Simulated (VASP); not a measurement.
# Fe in VASP: further runs, part 2 of 2

VASP 6.6.1. The steps go on from the part before.

## 3. Single point, PBE, collinear spin, ferromagnetic start

The input, INCAR:

```
SYSTEM = Fe
ALGO = Normal
DIPOL = 0.5 0.5 0.500
EDIFF = 1E-6
ENCUT = 520
GGA = PE
IDIPOL = 3
ISIF = 2
ISMEAR = -1
ISPIN = 2
KPAR = 2
LASPH = .True.
LCHARG = .False.
LDIPOL = .True.
LMAXMIX = 4
LORBIT = 11
LREAL = .False.
LWAVE = .False.
MAGMOM = 2.5 2.5 2.5 2.5 2.5 2.5 2.5
NBANDS = 41
NELM = 150
PREC = Accurate
SIGMA = 0.1
```

The input, KPOINTS:

```
k-points
0
Gamma
  11 11 1
  0 0 0
```

The input, POSCAR:

```
Fe
1.0
    4.0041382862      0.0000000000      0.0000000000
   -2.0020691431      3.4676854761      0.0000000000
    0.0000000000      0.0000000000     20.9040000000
Fe
7
Direct
    0.0000000000      0.0000000000      0.3864164100
    0.3333333333      0.6666666667      0.4247813447
    0.6666666667      0.3333333333      0.4561644636
    0.0000000000      0.0000000000      0.5000000167
    0.3333333333      0.6666666667      0.5438355386
    0.6666666667      0.3333333333      0.5752186359
    0.0000000000      0.0000000000      0.6135835903
```

Potentials or basis: VASP PAW PBE potentials, release 64 (Fe).

On the command line:

```bash
cat potpaw_PBE.64/Fe/POTCAR > POTCAR
mpirun -np 2 vasp_std > vasp.out
```

OUTCAR:

```text
SYSTEM = Fe
   EDIFF = 1E-6
   ENCUT = 520
   GGA = PE
   ISIF = 2
   ISMEAR = -1
   ISPIN = 2
   LASPH = .True.
   LORBIT = 11
   LREAL = .False.
   NELM = 150
   PREC = Accurate

 ion  position               nearest neighbor table
   1  0.000  0.000  0.386-   4 2.37   2 2.45   2 2.45   2 2.45   3 2.73   3 2.73   3 2.73
   2  0.333  0.667  0.425-   3 2.40   3 2.40   3 2.40   1 2.45   1 2.45   1 2.45   5 2.49   4 2.80
                             4 2.80   4 2.80
   3  0.667  0.333  0.456-   2 2.40   2 2.40   2 2.40   4 2.49   4 2.49   4 2.49   6 2.49   1 2.73
                             1 2.73   1 2.73   5 2.95   5 2.95   5 2.95
   4  0.000  0.000  0.500-   7 2.37   1 2.37   5 2.49   5 2.49   5 2.49   3 2.49   3 2.49   3 2.49
                             6 2.80   6 2.80   6 2.80   2 2.80   2 2.80   2 2.80
   5  0.333  0.667  0.544-   6 2.40   6 2.40   6 2.40   4 2.49   4 2.49   4 2.49   2 2.49   7 2.73
                             7 2.73   7 2.73   3 2.95   3 2.95   3 2.95
   6  0.667  0.333  0.575-   5 2.40   5 2.40   5 2.40   7 2.45   7 2.45   7 2.45   3 2.49   4 2.80
                             4 2.80   4 2.80
   7  0.000  0.000  0.614-   4 2.37   6 2.45   6 2.45   6 2.45   5 2.73   5 2.73   5 2.73

  LATTYP: Found a hexagonal cell.
 ALAT       =     4.0041382862
 C/A-ratio  =     5.2205989169

  Lattice vectors:

 A1 = (   4.0041382862,   0.0000000000,   0.0000000000)
 A2 = (  -2.0020691431,   3.4676854761,   0.0000000000)
 A3 = (   0.0000000000,   0.0000000000,  20.9040000000)

Analysis of symmetry for initial positions (statically):
=====================================================================
 Subroutine PRICEL returns:
 Original cell was already a primitive cell.

 Routine SETGRP: Setting up the symmetry group for a
 hexagonal supercell.

 Subroutine GETGRP returns: Found 12 space group operations
 (whereof 12 operations were pure point group operations)
 out of a pool of 24 trial point group operations.

The static configuration has the point symmetry D_3d.

Analysis of symmetry for dynamics (positions and initial velocities):
=====================================================================
 Subroutine PRICEL returns:
 Original cell was already a primitive cell.

 Routine SETGRP: Setting up the symmetry group for a
 hexagonal supercell.

 Subroutine GETGRP returns: Found 12 space group operations
 (whereof 12 operations were pure point group operations)
 out of a pool of 24 trial point group operations.

The dynamic configuration has the point symmetry D_3d.

Analysis of structural, dynamic, and magnetic symmetry:
=====================================================================
 Subroutine PRICEL returns:
 Original cell was already a primitive cell.

 Routine SETGRP: Setting up the symmetry group for a
 hexagonal supercell.

 Subroutine GETGRP returns: Found 12 space group operations
 (whereof 12 operations were pure point group operations)
 out of a pool of 24 trial point group operations.

The overall configuration has the point symmetry D_3d.

 Subroutine INISYM returns: Found 12 space group operations
 (whereof 12 operations are pure point group operations),
 and found     1 'primitive' translations

----------------------------------------------------------------------------------------

                                     Primitive cell

  volume of cell :     290.2540

  direct lattice vectors                    reciprocal lattice vectors
     4.004138286  0.000000000  0.000000000     0.249741624  0.144188394  0.000000000
[... 109 lines left out ...]
  Fermi-wavevector in a.u.,A,eV,Ry     =   0.945972  1.787627 12.175341  0.894862
  Thomas-Fermi vector in A             =   2.073925
   LORBIT       =     11    0 simple, 1 ext, 2 COOP (PROOUT), +10 PAW based schemes
   GGA     = PE    functional components
   LHFCALC =     F    Hartree Fock is set to
   AEXX    =    0.0000 exact exchange contribution
   IVDW    =     0    specifies the selected vdW correction
   LEPSILON=     F    determine dielectric tensor
   LRPA    =     F    only Hartree local field effects (RPA)
 spin polarized calculation
  energy-cutoff  :      520.00
  volume of cell :      290.25
 maximum number of plane-waves:      7863
 NGX is ok and might be reduce to    30
   NGX = 15   NGY = 15   NGZ = 77

 dipolmoment           0.000000      0.000000     -0.000000 electrons x Angstroem

 number of electron      56.0000021 magnetization      18.1230693

 dipolmoment           0.000000      0.000000      0.000000 electrons x Angstroem

 Free energy of the ion-electron system (eV)
  ---------------------------------------------------
  ext. energy  EPLUGINS =         0.00000000
  ---------------------------------------------------
  free energy    TOTEN  =       -53.08157151 eV

  energy without entropy =      -52.77934368  energy(sigma->0) =      -52.93045760

 E-fermi :  -1.1765     XC(G=0):  -4.6372

 val. band max:       -1.1857939113   @ k =   0.2727   0.0909   0.0000
 cond. band min:      -1.1672945050   @ k =   0.4545   0.0000   0.0000
 fundamental gap:      0.0184994063
 Fermi energy:        -1.1764752971

 spin component 1

 k-point     1 :       0.0000    0.0000    0.0000
  band No.  band energies     occupation
      1      -8.8390      1.00000
      2      -6.7880      1.00000
      3      -5.6984      1.00000
      4      -5.6984      1.00000
      5      -4.8898      1.00000
      6      -4.8898      1.00000
[... 677 lines left out ...]
     39      -0.5262      0.00150
     40      -0.1091      0.00002
 Fermi energy:        -1.1764752971

 spin component 2

 k-point     1 :       0.0000    0.0000    0.0000
  band No.  band energies     occupation
      1      -8.5882      1.00000
      2      -6.3600      1.00000
      3      -3.7951      1.00000
      4      -3.7691      1.00000
      5      -3.7691      1.00000
      6      -3.0429      1.00000
[... 677 lines left out ...]
     39       1.4696      0.00000
     40       1.7772      0.00000
 [bands above 40 left out]

------------------------ aborting loop because EDIFF is reached ----------------------------------------

 vacuum level on the upper side and lower side of the slab       (xc-potential included)         0.007         0.007

  FORCE on cell =-STRESS in cart. coord.  units (eV):
  Direction    XX          YY          ZZ          XY          YZ          ZX
  --------------------------------------------------------------------------------------
  -------------------------------------------------------------------------------------
  Total       -1.0229726     -1.0229726     -0.0337589      0.0000000      0.0000000      0.0000000
  in kB       -5.6467219     -5.6467219     -0.1863461      0.0000000      0.0000000      0.0000000
  external PRESSURE =      -3.8265966 kB  Pullay stress =       0.0000000 kB

 VOLUME and BASIS-vectors are now :
 -----------------------------------------------------------------------------
  energy-cutoff  :      520.00
  volume of cell :      290.25
      direct lattice vectors                 reciprocal lattice vectors
     4.004138286  0.000000000  0.000000000     0.249741624  0.144188394  0.000000000
    -2.002069143  3.467685476  0.000000000     0.000000000  0.288376788  0.000000000
     0.000000000  0.000000000 20.904000000     0.000000000  0.000000000  0.047837734

 POSITION                                       TOTAL-FORCE (eV/Angst)
 -----------------------------------------------------------------------------------
      0.00000      0.00000      8.07765        -0.000000      0.000000      0.014124
     -0.00000      2.31179      8.87963         0.000000     -0.000000     -0.016070
      2.00207      1.15590      9.53566        -0.000000      0.000000      0.008187
      0.00000      0.00000     10.45200         0.000000      0.000000     -0.000000
     -0.00000      2.31179     11.36834         0.000000      0.000000     -0.008187
      2.00207      1.15590     12.02437        -0.000000      0.000000      0.016070
      0.00000      0.00000     12.82635         0.000000     -0.000000     -0.014124
 -----------------------------------------------------------------------------------
    total drift:                                0.000000     -0.000000      0.000014

  FREE ENERGIE OF THE ION-ELECTRON SYSTEM (eV)
  ---------------------------------------------------
  free  energy   TOTEN  =       -53.0815715092 eV

  energy  without entropy=      -52.7793436850  energy(sigma->0) =      -52.93045760

 vacuum level on the upper side and lower side of the slab         2.812         2.812

 total charge

# of ion       s       p       d       tot
------------------------------------------
    1        0.465   0.296   6.200   6.961
    2        0.492   0.460   6.277   7.229
    3        0.483   0.494   6.224   7.201
    4        0.484   0.537   6.256   7.277
    5        0.483   0.494   6.224   7.201
    6        0.492   0.460   6.277   7.229
    7        0.465   0.296   6.200   6.961
--------------------------------------------------
tot          3.364   3.036  43.659  50.059

 magnetization (x)

# of ion       s       p       d       tot
------------------------------------------
    1        0.010   0.005   2.832   2.847
    2       -0.012  -0.022   2.363   2.328
    3       -0.008  -0.044   2.526   2.473
    4       -0.014  -0.057   2.466   2.394
    5       -0.008  -0.044   2.526   2.473
    6       -0.012  -0.022   2.363   2.328
    7        0.010   0.005   2.832   2.847
--------------------------------------------------
tot         -0.035  -0.181  17.908  17.692
```

Wall time 8.6 min (2 MPI ranks of Intel Xeon Platinum 8488C (Sapphire Rapids), shared host); peak memory 0.62 GiB.

What came out:

* Free energy: -53.0816 eV
* Largest force: 0.016 eV/Å
* Net moment: 18.12 μB per cell
* Site moments: Fe +2.85, +2.33, +2.47, +2.39 (each value once) μB
* Valence electrons inside the program's atomic spheres: Fe 6.96, 7.23, 7.20, 7.28 (each value once)

Forces on the atoms (eV/Å):
```
Fe   0.000  0.000  0.014
Fe   0.000  0.000 -0.016
Fe   0.000  0.000  0.008
Fe   0.000  0.000  0.000
Fe   0.000  0.000 -0.008
Fe   0.000  0.000  0.016
Fe   0.000  0.000 -0.014
```
